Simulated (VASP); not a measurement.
# BN (Fmm2) in VASP: further runs

BN is run at these levels: PBEsol, B3LYP, HSE06; tasks: single point.

Program: VASP 6.6.1. These are calculated values, not measurements. Logs are shortened: lines on timing, memory, paths and dates and some standing lists are left out, and cuts for length are marked.

## (1) The cell of the first run

Symmetry: Fmm2, No. 42, orthorhombic system. Conventional cell: a = 2.503 Å, b = 6.991 Å, c = 4.332 Å, α = 90.00°, β = 90.00°, γ = 90.00°. Within 1.9 Å of B (site symmetry mm2) lie 3 N at 1.44 Å. Within 1.9 Å of N (site symmetry mm2) lie 3 B at 1.44 Å.

## (2) Single point, PBEsol

Input file INCAR:

```
PREC = Accurate ; ENCUT = 600
EDIFF = 1E-6 ; ISMEAR = 0
SIGMA = 0.01 ; LREAL = F
LASPH = T ; NELM = 120
ALGO = Normal ; ISIF = 2
LWAVE = F ; LCHARG = F
GGA = PS ; NBANDS = 11
GGA_COMPAT = F
```

Input file KPOINTS:

```
regular mesh
0
Gamma
  3 3 3
```

Input file POSCAR:

```
BN
1.0
    4.1120778886      0.0000000571      0.0000001824
    1.1410171286      2.2263452705      0.0000000392
    2.9710606487     -0.8190325536      2.0702172223
B N
1 1
Direct
    0.0000486500      0.0000486500      0.9999513500
    0.6666666667      0.6666666667      0.3333333333
```

Potentials or basis: VASP PAW PBE potentials, release 64 (B, N).

On the command line:

```sh
> cat potpaw_PBE.64/B/POTCAR potpaw_PBE.64/N/POTCAR > POTCAR
> mpirun -np 1 vasp_std > vasp.out
```

OUTCAR:

```text
PREC = Accurate
   ENCUT = 600
   EDIFF = 1E-6
   ISMEAR = 0
   LREAL = F
   LASPH = T
   NELM = 120
   ISIF = 2
   GGA = PS

 ion  position               nearest neighbor table
   1  0.000  0.000  1.000-   2 1.44   2 1.44   2 1.44
   2  0.667  0.667  0.333-   1 1.44   1 1.44   1 1.44

  LATTYP: Found a face centered orthorhombic cell.
 ALAT       =     2.5032634054
 B/A-ratio  =     1.7306139458
 C/A-ratio  =     2.7926073433

  Lattice vectors:

 A1 = (   4.1120778886,   0.0000000571,   0.0000001824)
 A2 = (   2.9710607600,  -2.2263452134,   0.0000001432)
 A3 = (   1.1410172399,   0.8190326107,  -2.0702170399)

Analysis of symmetry for initial positions (statically):
=====================================================================
 Subroutine PRICEL returns:
 Original cell was already a primitive cell.

 Routine SETGRP: Setting up the symmetry group for a
 face centered orthorhombic supercell.

 Subroutine GETGRP returns: Found  4 space group operations
 (whereof  4 operations were pure point group operations)
 out of a pool of  8 trial point group operations.

The static configuration has the point symmetry C_2v.

Analysis of symmetry for dynamics (positions and initial velocities):
=====================================================================
 Subroutine PRICEL returns:
 Original cell was already a primitive cell.

 Routine SETGRP: Setting up the symmetry group for a
 face centered orthorhombic supercell.

 Subroutine GETGRP returns: Found  4 space group operations
 (whereof  4 operations were pure point group operations)
 out of a pool of  8 trial point group operations.

The dynamic configuration has the point symmetry C_2v.

 Subroutine INISYM returns: Found  4 space group operations
 (whereof  4 operations are pure point group operations),
 and found     1 'primitive' translations

----------------------------------------------------------------------------------------

                                     Primitive cell

  volume of cell :      18.9526

  direct lattice vectors                    reciprocal lattice vectors
     4.112077889  0.000000057  0.000000182     0.243186075 -0.124634514 -0.398315835
     1.141017129  2.226345270  0.000000039    -0.000000014  0.449166633  0.177702191
     2.971060649 -0.819032554  2.070217222    -0.000000021  0.000000002  0.483041130

  length of vectors
[... 71 lines left out ...]
   ISIF   =      2    stress and relaxation
   ISYM   =      2    0-nonsym 1-usesym 2-fastsym
   POTIM  = 0.5000    time-step for ionic-motion
   TEBEG  =    0.0;   TEEND  =   0.0 temperature during run
   PSTRESS=    0.0 pullay stress
   NELECT =       8.0000    total number of electrons
   NUPDOWN=      -1.0000    fix difference up-down
   EMIN   =  10.00;   EMAX   =-10.00  energy-range for DOS
   EFERMI =   0.00;   METHOD = LEGACY
   ISMEAR =     0;   SIGMA  =   0.01  broadening in eV -4-tet -1-fermi 0-gaus
   EFERMI_NEDOS =   21; number of points for ismear=-14 and -15
   IALGO  =     38    algorithm
   IMIX   =      4    mixing-type and parameters
     AMIX     =   0.40;   BMIX     =  1.00
     AMIX_MAG =   1.60;   BMIX_MAG =  1.00
  volume/ion in A,a.u.               =       9.48        63.95
  Fermi-wavevector in a.u.,A,eV,Ry     =   1.228047  2.320672 20.518932  1.508099
  Thomas-Fermi vector in A             =   2.362987
   LORBIT       =      0    0 simple, 1 ext, 2 COOP (PROOUT), +10 PAW based schemes
   GGA     = PS    functional components
   LHFCALC =     F    Hartree Fock is set to
   AEXX    =    0.0000 exact exchange contribution
   IVDW    =     0    specifies the selected vdW correction
   LEPSILON=     F    determine dielectric tensor
   LRPA    =     F    only Hartree local field effects (RPA)
 non-spin polarized calculation
 Gauss-broadening in eV      SIGMA  =   0.01
  energy-cutoff  :      600.00
  volume of cell :       18.95
 maximum number of plane-waves:       645
 NGX is ok and might be reduce to    36

 number of electron       8.0000000 magnetization

 Free energy of the ion-electron system (eV)
  ---------------------------------------------------
  ext. energy  EPLUGINS =         0.00000000
  ---------------------------------------------------
  free energy    TOTEN  =       -18.18067528 eV

  energy without entropy =      -18.18067528  energy(sigma->0) =      -18.18067528

 E-fermi :   1.9750     XC(G=0):  -9.9621

 val. band max:        1.9078807795   @ k =  -0.3333   0.3333   0.0000
 cond. band min:       6.1404086358   @ k =   0.0000   0.3333   0.3333
 fundamental gap:      4.2325278563
 Fermi energy:         1.9750459476

 k-point     1 :       0.0000    0.0000    0.0000
  band No.  band energies     occupation
      1     -15.8920      2.00000
      2      -2.5839      2.00000
      3       0.5563      2.00000
      4       0.5651      2.00000
      5       6.5684      0.00000
      6      13.3809      0.00000
      7      13.4399      0.00000
      8      14.8771      0.00000
      9      16.3323      0.00000
     10      27.2595      0.00000
     11      28.4615      0.00000
[... 85 lines left out ...]
 k-point     8 :      -0.3333    0.3333    0.3333
  band No.  band energies     occupation
      1     -13.7871      2.00000
      2      -4.9917      2.00000
      3      -1.7322      2.00000
      4      -1.1446      2.00000
      5       8.5254      0.00000
      6      11.8502      0.00000
      7      14.5061      0.00000
      8      18.5797      0.00000
      9      20.4078      0.00000
     10      22.2499      0.00000
     11      25.9558      0.00000

------------------------ aborting loop because EDIFF is reached ----------------------------------------

  FORCE on cell =-STRESS in cart. coord.  units (eV):
  Direction    XX          YY          ZZ          XY          YZ          ZX
  --------------------------------------------------------------------------------------
  -------------------------------------------------------------------------------------
  Total        0.0491389      0.0772949      0.0863761      0.0169357      0.0114769     -0.0115127
  in kB        4.1539956      6.5341907      7.3018717      1.4316733      0.9702096     -0.9732372
  external PRESSURE =       5.9966860 kB  Pullay stress =       0.0000000 kB

 VOLUME and BASIS-vectors are now :
 -----------------------------------------------------------------------------
  energy-cutoff  :      600.00
  volume of cell :       18.95
      direct lattice vectors                 reciprocal lattice vectors
     4.112077889  0.000000057  0.000000182     0.243186075 -0.124634514 -0.398315835
     1.141017129  2.226345270  0.000000039    -0.000000014  0.449166633  0.177702191
     2.971060649 -0.819032554  2.070217222    -0.000000021  0.000000002  0.483041130

 POSITION                                       TOTAL-FORCE (eV/Angst)
 -----------------------------------------------------------------------------------
      2.97117     -0.81888      2.07012         0.005124      0.006838     -0.004648
      4.49242      1.21122      0.69007        -0.005124     -0.006838      0.004648
 -----------------------------------------------------------------------------------
    total drift:                               -0.000075     -0.000094      0.000068

  FREE ENERGIE OF THE ION-ELECTRON SYSTEM (eV)
  ---------------------------------------------------
  free  energy   TOTEN  =       -18.1806752832 eV

  energy  without entropy=      -18.1806752832  energy(sigma->0) =      -18.18067528
```

OSZICAR:

```text
N       E                     dE             d eps       ncg     rms          rms(c)
DAV:   1     0.173787006025E+02    0.17379E+02   -0.45292E+03   176   0.725E+02
DAV:   2    -0.189321626379E+02   -0.36311E+02   -0.33859E+02   211   0.181E+02
DAV:   3    -0.199824024560E+02   -0.10502E+01   -0.10477E+01   217   0.284E+01
DAV:   4    -0.199860146266E+02   -0.36122E-02   -0.36121E-02   202   0.167E+00
DAV:   5    -0.199860285918E+02   -0.13965E-04   -0.13965E-04   212   0.994E-02    0.789E+00
DAV:   6    -0.183932247534E+02    0.15928E+01   -0.50386E+00   213   0.130E+01    0.365E+00
DAV:   7    -0.182232340811E+02    0.16999E+00   -0.25981E-01   199   0.356E+00    0.219E+00
DAV:   8    -0.181800170045E+02    0.43217E-01   -0.10947E-01   200   0.203E+00    0.235E-01
DAV:   9    -0.181802938166E+02   -0.27681E-03   -0.21110E-03   191   0.407E-01    0.128E-01
DAV:  10    -0.181806510375E+02   -0.35722E-03   -0.50156E-04   194   0.163E-01    0.248E-02
DAV:  11    -0.181806750917E+02   -0.24054E-04   -0.42345E-05   209   0.445E-02    0.179E-02
DAV:  12    -0.181806752832E+02   -0.19143E-06   -0.82408E-06   197   0.205E-02
   1 F= -.18180675E+02 E0= -.18180675E+02  d E =-.213995E-22
```

It took 3.7 s on 1 thread of AMD EPYC 7R43 (Zen 3), shared host; peak memory 0.11 GiB.

Results:

- Free energy: -18.1807 eV
- Pressure: 0.6 GPa
- Largest force: 0.010 eV/Å
- Band gap on the k mesh: 4.23 eV (least direct gap 4.44 eV)

Forces in eV/Å, atoms in the order of the input:
```
B    0.005  0.007 -0.005
N   -0.005 -0.007  0.005
```

Caveat: the k points lie up to 1.01 Å⁻¹ apart; the PAW data sets were made with another functional, which shifts forces and pressure a little. A k mesh can miss the band edges.

## (3) Single point, B3LYP

POSCAR is that of step 2.

Input file INCAR.step1:

```
PREC = Accurate ; ENCUT = 520
EDIFF = 1E-5 ; ISMEAR = 0
SIGMA = 0.01 ; LREAL = False
LASPH = True ; NELM = 120
ALGO = Normal ; ISIF = 2
LWAVE = True ; LCHARG = False
GGA = PE ; NBANDS = 11
GGA_COMPAT = False
```

Input file INCAR.step2:

```
PREC = Accurate ; ENCUT = 520
EDIFF = 1E-6 ; ISMEAR = 0
SIGMA = 0.01 ; LREAL = False
LASPH = True ; NELM = 120
ALGO = Normal ; ISIF = 2
LWAVE = False ; LCHARG = False
GGA = B3 ; LHFCALC = True
AEXX = 0.2 ; AGGAX = 0.72
AGGAC = 0.81 ; ALDAC = 0.19
PRECFOCK = Normal ; ISTART = 1
NBANDS = 11 ; GGA_COMPAT = False
```

Input file KPOINTS:

```
Automatic mesh
0
Gamma
  3 3 3
```

Potentials or basis: VASP PAW PBE potentials, release 64 (B, N).

On the command line:

```sh
> cat potpaw_PBE.64/B/POTCAR potpaw_PBE.64/N/POTCAR > POTCAR
> cp INCAR.step1 INCAR
> mpirun -np 1 vasp_std > vasp.out
> cp INCAR.step2 INCAR
> mpirun -np 1 vasp_std > vasp.out
```

OUTCAR:

```text
PREC = Accurate
   ENCUT = 520
   EDIFF = 1E-6
   ISMEAR = 0
   LREAL = False
   LASPH = True
   NELM = 120
   ISIF = 2
   GGA = B3
   LHFCALC = True
   AEXX = 0.2
   PRECFOCK = Normal
   ISTART = 1

 ion  position               nearest neighbor table
   1  0.000  0.000  1.000-   2 1.44   2 1.44   2 1.44
   2  0.667  0.667  0.333-   1 1.44   1 1.44   1 1.44

  LATTYP: Found a face centered orthorhombic cell.
 ALAT       =     2.5032634054
 B/A-ratio  =     1.7306139458
 C/A-ratio  =     2.7926073433

  Lattice vectors:

 A1 = (   4.1120778886,   0.0000000571,   0.0000001824)
 A2 = (   2.9710607600,  -2.2263452134,   0.0000001432)
 A3 = (   1.1410172399,   0.8190326107,  -2.0702170399)

Analysis of symmetry for initial positions (statically):
=====================================================================
 Subroutine PRICEL returns:
 Original cell was already a primitive cell.

 Routine SETGRP: Setting up the symmetry group for a
 face centered orthorhombic supercell.

 Subroutine GETGRP returns: Found  4 space group operations
 (whereof  4 operations were pure point group operations)
 out of a pool of  8 trial point group operations.

The static configuration has the point symmetry C_2v.

Analysis of symmetry for dynamics (positions and initial velocities):
=====================================================================
 Subroutine PRICEL returns:
 Original cell was already a primitive cell.

 Routine SETGRP: Setting up the symmetry group for a
 face centered orthorhombic supercell.

 Subroutine GETGRP returns: Found  4 space group operations
 (whereof  4 operations were pure point group operations)
 out of a pool of  8 trial point group operations.

The dynamic configuration has the point symmetry C_2v.

 Subroutine INISYM returns: Found  4 space group operations
 (whereof  4 operations are pure point group operations),
 and found     1 'primitive' translations

----------------------------------------------------------------------------------------

                                     Primitive cell

  volume of cell :      18.9526

  direct lattice vectors                    reciprocal lattice vectors
     4.112077889  0.000000057  0.000000182     0.243186075 -0.124634514 -0.398315835
     1.141017129  2.226345270  0.000000039    -0.000000014  0.449166633  0.177702191
     2.971060649 -0.819032554  2.070217222    -0.000000021  0.000000002  0.483041130

  length of vectors
     4.112077889  2.501706088  3.712656064     0.483041130  0.483041130  0.483041130

  position of ions in fractional coordinates (direct lattice)
     0.000048650  0.000048650  0.999951350
     0.666666667  0.666666667  0.333333333

  ion indices of the primitive-cell ions
   primitive index   ion index
                 1           1
                 2           2

----------------------------------------------------------------------------------------

 KPOINTS: Automatic mesh

Automatic generation of k-mesh.
 Grid dimensions read from file:
 generate k-points for:    3    3    3

 Generating k-lattice:

  Cartesian coordinates                     Fractional coordinates (reciprocal lattice)
[... 32 lines left out ...]
   NGXF,Y,Z  is equivalent  to a cutoff of  25.87, 26.58, 25.08 a.u.
 SYSTEM =  unknown system
   PREC   = accura    normal or accurate (medium, high low for compatibility)
   ISTART =      1    job   : 0-new  1-cont  2-samecut
   ICHARG =      0    charge: 1-file 2-atom 10-const
   ISPIN  =      1    spin polarized calculation?
   LNONCOLLINEAR =      F non collinear calculations
   LSORBIT =      F    spin-orbit coupling
   LASPH  =      T    aspherical Exc in radial PAW
   ENCUT  =  520.0 eV  38.22 Ry    6.18 a.u.   7.65  4.65  6.90*2*pi/ulx,y,z
   NELM   =    120;   NELMIN=  2; NELMDL=  0     # of ELM steps
   EDIFF  = 0.1E-05   stopping-criterion for ELM
   LREAL  =      F    real-space projection
   EDIFFG = 0.1E-04   stopping-criterion for IOM
   NSW    =      0    number of steps for IOM
   IBRION =     -1    ionic relax: 0-MD 1-quasi-New 2-CG
   NFREE  =      0    steps in history (QN), initial steepest desc. (CG)
   ISIF   =      2    stress and relaxation
   ISYM   =      3    0-nonsym 1-usesym 2-fastsym
   POTIM  = 0.5000    time-step for ionic-motion
   TEBEG  =    0.0;   TEEND  =   0.0 temperature during run
   PSTRESS=    0.0 pullay stress
   NELECT =       8.0000    total number of electrons
   NUPDOWN=      -1.0000    fix difference up-down
   EMIN   =  10.00;   EMAX   =-10.00  energy-range for DOS
   EFERMI =   0.00;   METHOD = LEGACY
   ISMEAR =     0;   SIGMA  =   0.01  broadening in eV -4-tet -1-fermi 0-gaus
   EFERMI_NEDOS =   21; number of points for ismear=-14 and -15
   IALGO  =     38    algorithm
   IMIX   =      1    mixing-type and parameters
     AMIX     =   0.40;   BMIX     =  1.00
     AMIX_MAG =   1.60;   BMIX_MAG =  1.00
  volume/ion in A,a.u.               =       9.48        63.95
  Fermi-wavevector in a.u.,A,eV,Ry     =   1.228047  2.320672 20.518932  1.508099
  Thomas-Fermi vector in A             =   2.362987
   LORBIT       =      0    0 simple, 1 ext, 2 COOP (PROOUT), +10 PAW based schemes
   GGA     = B3    functional components
   LHFCALC =     T    Hartree Fock is set to
   PRECFOCK=normal    Normal, Fast or Accurate (Low or Medium for compatibility)
   ENCUT4O =  -1.0   cutoff for four orbital integrals eV
   NKREDX  =     1    reduce k-point grid by
   NKREDY  =     1    reduce k-point grid by
   NKREDZ  =     1    reduce k-point grid by
   AEXX    =    0.2000 exact exchange contribution
   HFSCREEN=    0.0000 screening length (either q_TF or 0.3 A-1)
   HFSCREENC=   0.0000 screening length for correlation (either q_TF or 0.3 A-1)
   ENCUTFOCK=  -1.0 apply spherical cutoff to Coloumb kernel
   IVDW    =     0    specifies the selected vdW correction
   LEPSILON=     F    determine dielectric tensor
   LRPA    =     F    only Hartree local field effects (RPA)
 non-spin polarized calculation
 Gauss-broadening in eV      SIGMA  =   0.01
  energy-cutoff  :      520.00
  volume of cell :       18.95
 maximum number of plane-waves:       521
 NGX is ok and might be reduce to    30

 number of electron       8.0000000 magnetization

 Free energy of the ion-electron system (eV)
  ---------------------------------------------------
  ext. energy  EPLUGINS =         0.00000000
  ---------------------------------------------------
  free energy    TOTEN  =       -20.04238216 eV

  energy without entropy =      -20.04238216  energy(sigma->0) =      -20.04238216

 E-fermi :   1.2649     XC(G=0):  -7.8410

 val. band max:        1.1116506886   @ k =  -0.3333   0.3333   0.0000
 cond. band min:       7.3073810062   @ k =   0.0000   0.3333   0.3333
 fundamental gap:      6.1957303176
 Fermi energy:         1.2648530205

 k-point     1 :       0.0000    0.0000    0.0000
  band No.  band energies     occupation
      1     -18.0338      2.00000
      2      -3.6047      2.00000
      3      -0.5866      2.00000
      4      -0.5769      2.00000
      5       7.5602      0.00000
      6      14.8411      0.00000
      7      14.9053      0.00000
      8      16.5734      0.00000
      9      17.9079      0.00000
     10      29.1289      0.00000
     11      29.9828      0.00000
[... 85 lines left out ...]
 k-point     8 :      -0.3333    0.3333    0.3333
  band No.  band energies     occupation
      1     -15.8306      2.00000
      2      -6.3206      2.00000
      3      -2.9412      2.00000
      4      -2.0218      2.00000
      5       9.7163      0.00000
      6      13.2659      0.00000
      7      15.8038      0.00000
      8      20.1031      0.00000
      9      22.1114      0.00000
     10      23.7953      0.00000
     11      27.3635      0.00000

------------------------ aborting loop because EDIFF is reached ----------------------------------------

  FORCE on cell =-STRESS in cart. coord.  units (eV):
  Direction    XX          YY          ZZ          XY          YZ          ZX
  --------------------------------------------------------------------------------------
  -------------------------------------------------------------------------------------
  Total        0.1533573     -0.0568260     -0.0941456     -0.1482055     -0.0471653      0.1007486
  in kB       12.9641898     -4.8038299     -7.9586771    -12.5286783     -3.9871561      8.5168702
  external PRESSURE =       0.0672276 kB  Pullay stress =       0.0000000 kB

 VOLUME and BASIS-vectors are now :
 -----------------------------------------------------------------------------
  energy-cutoff  :      520.00
  volume of cell :       18.95
      direct lattice vectors                 reciprocal lattice vectors
     4.112077889  0.000000057  0.000000182     0.243186075 -0.124634514 -0.398315835
     1.141017129  2.226345270  0.000000039    -0.000000014  0.449166633  0.177702191
     2.971060649 -0.819032554  2.070217222    -0.000000021  0.000000002  0.483041130

 POSITION                                       TOTAL-FORCE (eV/Angst)
 -----------------------------------------------------------------------------------
      2.97117     -0.81888      2.07012         0.005401      0.007207     -0.004899
      4.49242      1.21122      0.69007        -0.005401     -0.007207      0.004899
 -----------------------------------------------------------------------------------
    total drift:                               -0.000045     -0.000040      0.000034

  FREE ENERGIE OF THE ION-ELECTRON SYSTEM (eV)
  ---------------------------------------------------
  free  energy   TOTEN  =       -20.0423821596 eV

  energy  without entropy=      -20.0423821596  energy(sigma->0) =      -20.04238216
```

It took 30 s on 1 thread of AMD EPYC 7R43 (Zen 3), shared host; peak memory 0.11 GiB.

Results:

| Item | Value |
| --- | --- |
| Free energy | -20.0424 eV |
| Pressure | 0.0 GPa |
| Largest force | 0.010 eV/Å |
| Band gap on the k mesh | 6.20 eV (least direct gap 6.42 eV) |

Forces on the atoms (eV/Å):
```
B    0.005  0.007 -0.005
N   -0.005 -0.007  0.005
```

Caveat: the k points lie up to 1.01 Å⁻¹ apart; the PAW data sets were made with another functional, which shifts forces and pressure a little.

[end of part 1 of 2]
